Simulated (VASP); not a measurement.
# NaH (P6_3/mmc) in VASP: relaxation of cell and atoms with PBE

Aim: the relaxation of cell and atoms of NaH with PBE.

Program: VASP 6.6.1. These are calculated values, not measurements. Logs are shortened: lines on timing, memory, paths and dates and some standing lists are left out, and cuts for length are marked.

**1. The cell of the first run**

The structure is hexagonal, space group P6_3/mmc (No. 194). The conventional cell has a = 2.827 Å, b = 2.827 Å, c = 10.835 Å, α = 90.00°, β = 90.00°, γ = 120.00°. Within 2.9 Å of Na (site symmetry 3m) lie 6 H at 2.11 to 2.14 Å and 7 Na at 2.76 to 2.83 Å. Within 2.9 Å of H (site symmetry -3m) lie 6 Na at 2.11 Å and 6 H at 2.83 Å. H (site symmetry -6m2) has 6 Na at 2.14 Å and 6 H at 2.83 Å within 2.9 Å.

The cell was generated, and may not be a known phase.

**2. Relaxation of cell and atoms, PBE**

The input, INCAR:

```
PREC     = Accurate       # precision mode
ENCUT    = 1130           # plane-wave cutoff, eV
EDIFF    = 1E-7           # SCF threshold, eV
ISMEAR   = 0              # smearing method
SIGMA    = 0.1            # smearing width, eV
LREAL    = False          # projectors in reciprocal space
LASPH    = True           # aspherical terms in the spheres
NELM     = 120            # most SCF steps
ALGO     = Normal         # electronic algorithm
ISIF     = 3              # what is computed and relaxed
LWAVE    = False          # write WAVECAR
LCHARG   = False          # write CHGCAR
GGA      = PE             # functional
IBRION   = 2              # ionic algorithm
NSW      = 90             # ionic steps
EDIFFG   = -0.04          # ionic threshold
GGA_COMPAT= False        
NELMIN   = 4
```

The input, KPOINTS:

```
regular mesh
0
Gamma
  6 6 2
```

The input, POSCAR:

```
NaH
1.0
    2.8273445300      0.0000000000      0.0000000000
   -1.4136722600      2.4485521900      0.0000000000
    0.0000000000      0.0000000000     10.8351953100
Na H
4 4
Direct
    0.6666666700      0.3333333300      0.8771510100
    0.3333333300      0.6666666700      0.1228489900
    0.3333333300      0.6666666700      0.3771510100
    0.6666666700      0.3333333300      0.6228489900
    0.0000000000      0.0000000000      0.0000000000
    0.0000000000      0.0000000000      0.5000000000
    0.6666666700      0.3333333300      0.2500000000
    0.3333333300      0.6666666700      0.7500000000
```

Potentials or basis: VASP PAW PBE potentials, release 64 (Na_sv, H).

Run with:

```console
$ cat potpaw_PBE.64/Na_sv/POTCAR potpaw_PBE.64/H/POTCAR > POTCAR
$ mpirun -np 1 vasp_std > vasp.out
```

OUTCAR:

```text
PREC = Accurate
   ENCUT = 1130
   EDIFF = 1E-7
   ISMEAR = 0
   LREAL = False
   LASPH = True
   NELM = 120
   ISIF = 3
   GGA = PE
   IBRION = 2
   NSW = 90
   EDIFFG = -0.04
   NELMIN = 4

 ion  position               nearest neighbor table
   1  0.667  0.333  0.877-
   2  0.333  0.667  0.123-
   3  0.333  0.667  0.377-
   4  0.667  0.333  0.623-
   5  0.000  0.000  0.000-
   6  0.000  0.000  0.500-
   7  0.667  0.333  0.250-
   8  0.333  0.667  0.750-

  LATTYP: Found a hexagonal cell.
 ALAT       =     2.8273445300
 C/A-ratio  =     3.8322868667

  Lattice vectors:

 A1 = (   2.8273445300,   0.0000000000,   0.0000000000)
 A2 = (  -1.4136722600,   2.4485521900,   0.0000000000)
 A3 = (   0.0000000000,   0.0000000000,  10.8351953100)

Analysis of symmetry for initial positions (statically):
=====================================================================
 Subroutine PRICEL returns:
 Original cell was already a primitive cell.

 Routine SETGRP: Setting up the symmetry group for a
 hexagonal supercell.

 Subroutine GETGRP returns: Found 24 space group operations
 (whereof 12 operations were pure point group operations)
 out of a pool of 24 trial point group operations.

The static configuration has the point symmetry D_3d.
 The point group associated with its full space group is D_6h.

Analysis of symmetry for dynamics (positions and initial velocities):
=====================================================================
 Subroutine PRICEL returns:
 Original cell was already a primitive cell.

 Routine SETGRP: Setting up the symmetry group for a
 hexagonal supercell.

 Subroutine GETGRP returns: Found 24 space group operations
 (whereof 12 operations were pure point group operations)
 out of a pool of 24 trial point group operations.

The dynamic configuration has the point symmetry D_3d.
 The point group associated with its full space group is D_6h.

 Subroutine INISYM returns: Found 24 space group operations
 (whereof 12 operations are pure point group operations),
 and found     1 'primitive' translations

----------------------------------------------------------------------------------------

                                     Primitive cell

  volume of cell :      75.0110

  direct lattice vectors                    reciprocal lattice vectors
     2.827344530  0.000000000  0.000000000     0.353688767  0.204202304  0.000000000
    -1.413672260  2.448552190  0.000000000     0.000000000  0.408404609  0.000000000
     0.000000000  0.000000000 10.835195310     0.000000000  0.000000000  0.092291830

  length of vectors
     2.827344530  2.827344529 10.835195310     0.408404609  0.408404609  0.092291830

  position of ions in fractional coordinates (direct lattice)
     0.666666670  0.333333330  0.877151010
     0.333333330  0.666666670  0.122848990
     0.333333330  0.666666670  0.377151010
     0.666666670  0.333333330  0.622848990
     0.000000000  0.000000000  0.000000000
     0.000000000  0.000000000  0.500000000
     0.666666670  0.333333330  0.250000000
     0.333333330  0.666666670  0.750000000

  ion indices of the primitive-cell ions
   primitive index   ion index
                 1           1
                 2           2
                 3           3
                 4           4
                 5           5
                 6           6
                 7           7
                 8           8

----------------------------------------------------------------------------------------

 KPOINTS: regular mesh

Automatic generation of k-mesh.
 Grid dimensions read from file:
 generate k-points for:    6    6    2

 Generating k-lattice:

  Cartesian coordinates                     Fractional coordinates (reciprocal lattice)
     0.058948128  0.034033717  0.000000000     0.166666667  0.000000000  0.000000000
     0.000000000  0.068067435  0.000000000     0.000000000  0.166666667  0.000000000
     0.000000000  0.000000000  0.046145915     0.000000000  0.000000000  0.500000000

  Length of vectors
     0.068067435  0.068067435  0.046145915

  Shift w.r.t. Gamma in fractional coordinates (k-lattice)
     0.000000000  0.000000000  0.000000000

 Subroutine IBZKPT returns following result:
 ===========================================

 Found     14 irreducible k-points:

 Following reciprocal coordinates:
            Coordinates               Weight
  0.000000  0.000000  0.000000      1.000000
  0.166667  0.000000  0.000000      6.000000
  0.333333  0.000000  0.000000      6.000000
  0.500000  0.000000  0.000000      3.000000
  0.166667  0.166667  0.000000      6.000000
  0.333333  0.166667  0.000000     12.000000
  0.333333  0.333333  0.000000      2.000000
  0.000000  0.000000  0.500000      1.000000
  0.166667  0.000000  0.500000      6.000000
  0.333333  0.000000  0.500000      6.000000
  0.500000  0.000000  0.500000      3.000000
  0.166667  0.166667  0.500000      6.000000
  0.333333  0.166667  0.500000     12.000000
  0.333333  0.333333  0.500000      2.000000
   k-points           NKPTS =     14   k-points in BZ     NKDIM =     14   number of bands    NBANDS=     25
   number of dos      NEDOS =    301   number of ions     NIONS =      8
   total plane-waves  NPLWV = 122880
   dimension x,y,z NGX =    32 NGY =   32 NGZ =  120
   dimension x,y,z NGXF=    64 NGYF=   64 NGZF=  240
   ions per type =               4   4
   NGX,Y,Z   is equivalent  to a cutoff of  18.82, 18.82, 18.41 a.u.
   NGXF,Y,Z  is equivalent  to a cutoff of  37.63, 37.63, 36.82 a.u.
 SYSTEM =  unknown system
   PREC   = accura    normal or accurate (medium, high low for compatibility)
   ISTART =      0    job   : 0-new  1-cont  2-samecut
   ICHARG =      2    charge: 1-file 2-atom 10-const
   ISPIN  =      1    spin polarized calculation?
   LNONCOLLINEAR =      F non collinear calculations
   LSORBIT =      F    spin-orbit coupling
   LASPH  =      T    aspherical Exc in radial PAW
   ENCUT  = 1130.0 eV  83.05 Ry    9.11 a.u.   7.75  7.75 29.70*2*pi/ulx,y,z
   NELM   =    120;   NELMIN=  4; NELMDL= -5     # of ELM steps
   EDIFF  = 0.1E-06   stopping-criterion for ELM
   LREAL  =      F    real-space projection
   EDIFFG = -.4E-01   stopping-criterion for IOM
   NSW    =     90    number of steps for IOM
   IBRION =      2    ionic relax: 0-MD 1-quasi-New 2-CG
   NFREE  =      1    steps in history (QN), initial steepest desc. (CG)
   ISIF   =      3    stress and relaxation
   ISYM   =      2    0-nonsym 1-usesym 2-fastsym
   POTIM  = 0.5000    time-step for ionic-motion
   TEBEG  =    0.0;   TEEND  =   0.0 temperature during run
   PSTRESS=    0.0 pullay stress
   NELECT =      40.0000    total number of electrons
   NUPDOWN=      -1.0000    fix difference up-down
   EMIN   =  10.00;   EMAX   =-10.00  energy-range for DOS
   EFERMI =   0.00;   METHOD = LEGACY
   ISMEAR =     0;   SIGMA  =   0.10  broadening in eV -4-tet -1-fermi 0-gaus
   EFERMI_NEDOS =   21; number of points for ismear=-14 and -15
   IALGO  =     38    algorithm
   IMIX   =      4    mixing-type and parameters
     AMIX     =   0.40;   BMIX     =  1.00
     AMIX_MAG =   1.60;   BMIX_MAG =  1.00
  volume/ion in A,a.u.               =       9.38        63.27
  Fermi-wavevector in a.u.,A,eV,Ry     =   1.327557  2.508719 23.979015  1.762408
  Thomas-Fermi vector in A             =   2.456861
   LORBIT       =      0    0 simple, 1 ext, 2 COOP (PROOUT), +10 PAW based schemes
   GGA     = PE    functional components
   LHFCALC =     F    Hartree Fock is set to
   AEXX    =    0.0000 exact exchange contribution
   IVDW    =     0    specifies the selected vdW correction
   LEPSILON=     F    determine dielectric tensor
   LRPA    =     F    only Hartree local field effects (RPA)
 conjugate gradient relaxation of ions
 non-spin polarized calculation
 Gauss-broadening in eV      SIGMA  =   0.10
  energy-cutoff  :     1130.00
  volume of cell :       75.01
 maximum number of plane-waves:      6516
 NGX is ok and might be reduce to    32

--------------------------------------- Ionic step        1  -------------------------------------------

 number of electron      40.0000010 magnetization

 Free energy of the ion-electron system (eV)
  ---------------------------------------------------
  ext. energy  EPLUGINS =         0.00000000
  ---------------------------------------------------
  free energy    TOTEN  =       -18.21268834 eV

  energy without entropy =      -18.21268834  energy(sigma->0) =      -18.21268834

 E-fermi :   1.8837     XC(G=0):  -9.1873

 val. band max:        1.2966016337   @ k =   0.3333   0.3333   0.5000
 cond. band min:       4.6871648407   @ k =   0.0000   0.0000   0.0000
 fundamental gap:      3.3905632070
 Fermi energy:         1.8836937210

 k-point     1 :       0.0000    0.0000    0.0000
  band No.  band energies     occupation
      1     -48.8945      2.00000
      2     -48.8828      2.00000
      3     -48.8782      2.00000
      4     -48.8664      2.00000
      5     -20.9653      2.00000
      6     -20.8285      2.00000
[... 462 lines left out ...]
  energy  without entropy=      -19.4003213631  energy(sigma->0) =      -19.40032136

--------------------------------------- Ionic step        3  -------------------------------------------

 number of electron      39.9999998 magnetization

 E-fermi :   0.1601     XC(G=0):  -7.9933

 val. band max:       -0.4545518645   @ k =   0.3333   0.1667   0.0000
 cond. band min:       2.8510444211   @ k =   0.0000   0.0000   0.0000
 fundamental gap:      3.3055962856
 Fermi energy:         0.1601066091

 k-point     1 :       0.0000    0.0000    0.0000
  band No.  band energies     occupation
      1     -50.6507      2.00000
      2     -50.6474      2.00000
      3     -50.6433      2.00000
      4     -50.6399      2.00000
      5     -22.6384      2.00000
      6     -22.5879      2.00000
[... 630 lines left out ...]
  energy  without entropy=      -20.0219612714  energy(sigma->0) =      -20.02196127

--------------------------------------- Ionic step        9  -------------------------------------------

 number of electron      40.0000011 magnetization

 Free energy of the ion-electron system (eV)
  ---------------------------------------------------
  ext. energy  EPLUGINS =         0.00000000
  ---------------------------------------------------
  free energy    TOTEN  =       -20.02281124 eV

  energy without entropy =      -20.02281124  energy(sigma->0) =      -20.02281124

 E-fermi :  -0.1726     XC(G=0):  -7.7148

 val. band max:       -0.7830781085   @ k =   0.3333   0.1667   0.0000
 cond. band min:       2.8299490762   @ k =   0.0000   0.0000   0.0000
 fundamental gap:      3.6130271847
 Fermi energy:        -0.1725903788

 k-point     1 :       0.0000    0.0000    0.0000
  band No.  band energies     occupation
      1     -51.0573      2.00000
      2     -51.0538      2.00000
      3     -51.0496      2.00000
      4     -51.0460      2.00000
      5     -23.0603      2.00000
      6     -23.0118      2.00000
[... 416 lines left out ...]
  FREE ENERGIE OF THE ION-ELECTRON SYSTEM (eV)
  ---------------------------------------------------
  free  energy   TOTEN  =       -20.0228112433 eV

  energy  without entropy=      -20.0228112433  energy(sigma->0) =      -20.02281124

 reached required accuracy - stopping structural energy minimisation
```

It took 8.1 min on 1 thread of Intel Xeon Platinum 8375C at 2.90GHz (Ice Lake), shared host; peak memory 0.37 GiB.

Results:

```yaml
Free_energy: -20.0228 eV
Relaxed_volume: 14.06 Å³/atom
Relaxed_cell: a = 3.372 Å, b = 3.372 Å, c = 11.429 Å, α = 90.00°, β = 90.00°, γ = 120.00°
Space_group_after_relaxing_to_0.1_Å: P6_3/mmc (No. 194)
Energy_gained_by_relaxing: 226.3 meV/atom
Ionic_steps: 9
Pressure_after_relaxing: 0.0 GPa
Largest_force_after_relaxing: 0.026 eV/Å
Band_gap_on_the_k_mesh: 3.61 eV (least direct gap 4.19 eV)
```

Forces on the atoms (eV/Å):
```
Na   0.000  0.000  0.026
Na   0.000  0.000 -0.026
Na   0.000  0.000  0.026
Na   0.000  0.000 -0.026
H    0.000  0.000  0.000
H    0.000  0.000  0.000
H    0.000  0.000  0.000
H    0.000  0.000  0.000
```

The path:
| step | energy change (eV) | largest force (eV/Å) | pressure (GPa) | volume (Å³) |
| --- | --- | --- | --- | --- |
| 1 | 0.0000 | 0.1141 | 19.73 | 75.01 |
| 2 | -1.1876 | 0.0090 | 8.34 | 88.24 |
| 3 | -1.6979 | 0.0636 | 1.87 | 103.72 |
| 4 | -1.7600 | 0.0868 | 0.17 | 110.98 |
| 5 | -1.7643 | 0.0931 | -0.33 | 113.70 |
| 6 | -1.7901 | 0.0796 | -0.24 | 113.36 |
| 7 | -1.8089 | 0.0570 | -0.08 | 112.76 |
| 8 | -1.8093 | 0.0537 | -0.05 | 112.66 |
| 9 | -1.8101 | 0.0257 | -0.02 | 112.51 |

Final structure:
```cif
data_structure
_symmetry_space_group_name_H-M 'P 1'
_symmetry_Int_Tables_number 1
_cell_length_a 3.3716
_cell_length_b 3.3716
_cell_length_c 11.4286
_cell_angle_alpha 90.000
_cell_angle_beta 90.000
_cell_angle_gamma 120.000
_cell_volume 112.51
loop_
_atom_site_label
_atom_site_type_symbol
_atom_site_fract_x
_atom_site_fract_y
_atom_site_fract_z
_atom_site_occupancy
Na1 Na 0.66667 0.33333 0.87771 1
Na2 Na 0.33333 0.66667 0.12229 1
Na3 Na 0.33333 0.66667 0.37771 1
Na4 Na 0.66667 0.33333 0.62229 1
H1 H 0.00000 0.00000 0.00000 1
H2 H 0.00000 0.00000 0.50000 1
H3 H 0.66667 0.33333 0.25000 1
H4 H 0.33333 0.66667 0.75000 1
```

Caveat: the k points lie up to 0.36 Å⁻¹ apart in the final cell; the volume moved by over 15 % at a fixed basis, so the end points are rough. A k mesh can miss the band edges.
